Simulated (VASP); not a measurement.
# Sr (P6_3/mmc) in VASP: a series of runs, part 2 of 2

VASP 6.6.1. Earlier steps stand in the parts before.

**3. Single point, LDA (zz strain of -2 %)**

The input, INCAR:

```
  ALGO = Normal
  EDIFF = 1E-6
  ENCUT = 520
  GGA = CA
  ISIF = 2
  ISMEAR = -1
  LASPH = T
  LCHARG = T
  LELF = T
  LREAL = F
  LVHAR = T
  LWAVE = F
  NBANDS = 17
  NELM = 100
  PREC = Accurate
  SIGMA = 0.08
```

The input, KPOINTS:

```
k-points
0
Gamma
  10 10 5
```

The input, POSCAR:

```
Sr
1.0
    4.3100002207      0.0000000000      0.0000000000
   -2.1550001104      3.7325696814      0.0000000000
    0.0000000000      0.0000000000      6.9090000000
Sr
2
Direct
    0.3333333333      0.6666666667      0.2500000000
    0.6666666667      0.3333333333      0.7500000000
```

Potentials or basis: VASP PAW LDA potentials, release 64 (Sr_sv).

On the command line:

```console
$ cat potpaw_LDA.64/Sr_sv/POTCAR > POTCAR
$ mpirun -np 1 vasp_std > vasp.out
```

OUTCAR:

```text
EDIFF = 1E-6
   ENCUT = 520
   GGA = CA
   ISIF = 2
   ISMEAR = -1
   LASPH = T
   LREAL = F
   NELM = 100
   PREC = Accurate

 ion  position               nearest neighbor table
   1  0.333  0.667  0.250-   2 4.26   2 4.26   2 4.26   2 4.26   2 4.26   2 4.26
   2  0.667  0.333  0.750-   1 4.26   1 4.26   1 4.26   1 4.26   1 4.26   1 4.26

  LATTYP: Found a hexagonal cell.
 ALAT       =     4.3100002207
 C/A-ratio  =     1.6030161592

[... 666 lines left out ...]
     17       5.4536      0.00000

 [... further k-points ...]

------------------------ aborting loop because EDIFF is reached ----------------------------------------

  FORCE on cell =-STRESS in cart. coord.  units (eV):
  Direction    XX          YY          ZZ          XY          YZ          ZX
  --------------------------------------------------------------------------------------
  -------------------------------------------------------------------------------------
  Total       -1.0545938     -1.0545938     -0.7868084      0.0000000     -0.0000000      0.0000000
  in kB      -15.2018134    -15.2018134    -11.3417269      0.0000000     -0.0000000      0.0000000
  external PRESSURE =     -13.9151179 kB  Pullay stress =       0.0000000 kB

 VOLUME and BASIS-vectors are now :
 -----------------------------------------------------------------------------
  energy-cutoff  :      520.00
  volume of cell :      111.15
      direct lattice vectors                 reciprocal lattice vectors
     4.310000221  0.000000000  0.000000000     0.232018550  0.133955972  0.000000000
    -2.155000110  3.732569681  0.000000000     0.000000000  0.267911944  0.000000000
     0.000000000  0.000000000  6.909000000     0.000000000  0.000000000  0.144738747

 POSITION                                       TOTAL-FORCE (eV/Angst)
 -----------------------------------------------------------------------------------
     -0.00000      2.48838      1.72725        -0.000000     -0.000000      0.000000
      2.15500      1.24419      5.18175         0.000000      0.000000      0.000000
 -----------------------------------------------------------------------------------
    total drift:                               -0.000000      0.000000     -0.000000

  FREE ENERGIE OF THE ION-ELECTRON SYSTEM (eV)
  ---------------------------------------------------
  free  energy   TOTEN  =        -3.7424935158 eV

  energy  without entropy=       -3.6824207050  energy(sigma->0) =       -3.71245711
```

OSZICAR:

```text
N       E                     dE             d eps       ncg     rms          rms(c)
DAV:   1     0.107949367873E+03    0.10795E+03   -0.92744E+03  1428   0.984E+02
DAV:   2     0.450052237955E+01   -0.10345E+03   -0.10199E+03  1859   0.232E+02
DAV:   3    -0.353098777163E+01   -0.80315E+01   -0.80089E+01  2603   0.458E+01
DAV:   4    -0.374272869491E+01   -0.21174E+00   -0.21156E+00  1951   0.663E+00
DAV:   5    -0.374712074267E+01   -0.43920E-02   -0.43917E-02  2346   0.763E-01    0.157E+01
DAV:   6    -0.374430697224E+01    0.28138E-02   -0.12987E-02  1904   0.124E+00    0.882E+00
DAV:   7    -0.374247111749E+01    0.18359E-02   -0.21194E-02  1777   0.154E+00    0.428E-01
DAV:   8    -0.374243492838E+01    0.36189E-04   -0.32949E-03  2621   0.281E-01    0.142E-01
DAV:   9    -0.374247891488E+01   -0.43986E-04   -0.10848E-04  2032   0.491E-02    0.464E-02
DAV:  10    -0.374249308690E+01   -0.14172E-04   -0.15678E-05  1966   0.307E-02    0.896E-03
DAV:  11    -0.374249351582E+01   -0.42892E-06   -0.62079E-07  1530   0.573E-03
   1 F= -.37424935E+01 E0= -.37124571E+01  d E =-.600728E-01
```

stdout:

```text
POSCAR found type information on POSCAR Sr
 POSCAR found :  1 types and       2 ions
 scaLAPACK will be used
 LDA part: xc-table for (Slater(with rela. corr.)+CA(PZ))
 , standard interpolation
 POSCAR, INCAR and KPOINTS ok, starting setup
 FFT: planning ... GRIDC
 FFT: planning ... GRID_SOFT
 FFT: planning ... GRID
 WAVECAR not read
 entering main loop
```

Run time: 49 s. Hardware: 1 thread of Intel Xeon 8481C, shared host; peak memory 0.22 GiB.

Results:

| Item | Value |
| --- | --- |
| Free energy | -3.7425 eV |
| Pressure | -1.4 GPa |
| Band gap on the k mesh | zero (bands 10 and 11 overlap by 0.13 eV) |

Stress tensor (GPa, compression positive):
```
-1.52  0.00  0.00
 0.00 -1.52  0.00
 0.00  0.00 -1.13
```

Caveat: the cell differs from its parent crystal (zz strain of -2 %).

**4. Single point, LDA (equal xx and yy strain of -1 %)**

The input, INCAR:

```
ALGO = Normal
EDIFF = 1E-7
ENCUT = 520
ISIF = 2
ISMEAR = -1
LASPH = T
LCHARG = T
LELF = T
LREAL = F
LVHAR = T
LWAVE = F
NBANDS = 17
NELM = 80
PREC = Accurate
SIGMA = 0.08
```

KPOINTS is that of step 3.

The input, POSCAR:

```
Sr
1.0
    4.2669002185      0.0000000000      0.0000000000
   -2.1334501093      3.6952439846      0.0000000000
    0.0000000000      0.0000000000      7.0500000000
Sr
2
Direct
    0.3333333333      0.6666666667      0.2500000000
    0.6666666667      0.3333333333      0.7500000000
```

On the command line:

```console
$ cat potpaw_LDA.64/Sr_sv/POTCAR > POTCAR
$ mpirun -np 1 vasp_std > vasp.out
```

Wall time 57 s (1 thread of Intel Xeon 8481C, shared host); peak memory 0.22 GiB.

The run converged. Its results:

* Free energy: -3.7443 eV
* Pressure: -1.4 GPa
* Band gap on the k mesh: zero (bands 10 and 11 overlap by 0.13 eV)

Stress tensor (GPa, compression positive):
```
-1.35  0.00  0.00
 0.00 -1.35  0.00
 0.00  0.00 -1.48
```

Levels at points of the mesh, in eV from the Fermi level:
| k point | band 6 | band 7 | band 8 | band 9 | band 10 | band 11 | band 12 | band 13 | band 14 | band 15 |
| --- | --- | --- | --- | --- | --- | --- | --- | --- | --- | --- |
| (0.00, 0.00, 0.00) | -18.46 | -18.46 | -18.46 | -3.65 | -1.21 | 0.07 | 2.14 | 2.21 | 2.21 | 2.59 |
| (0.50, 0.00, 0.00) | -18.53 | -18.50 | -18.49 | -1.13 | -0.51 | 0.06 | 0.23 | 1.26 | 1.80 | 2.13 |

Caveat: the cell differs from its parent crystal (equal xx and yy strain of -1 %).

**5. Overview**

| cell | gap on the mesh (eV) | pressure (GPa) |
| --- | --- | --- |
| a = 4.296, b = 4.296, c = 7.026 Å, angles 90.0, 90.0, 120.0°, 2 atoms | none | -1.5 |
| a = 4.310, b = 4.310, c = 6.909 Å, angles 90.0, 90.0, 120.0°, 2 atoms | none | -1.4 |
| a = 4.267, b = 4.267, c = 7.050 Å, angles 90.0, 90.0, 120.0°, 2 atoms | none | -1.4 |

Alike in all rows: task single point; level LDA; potentials or basis VASP PAW LDA potentials, release 64 (Sr_sv); no spin polarisation; k mesh 10 × 10 × 5; cutoff (eV) 520; smearing fermi-dirac 0.08 eV.

Absolute energies hang on the potentials; compare differences alone.
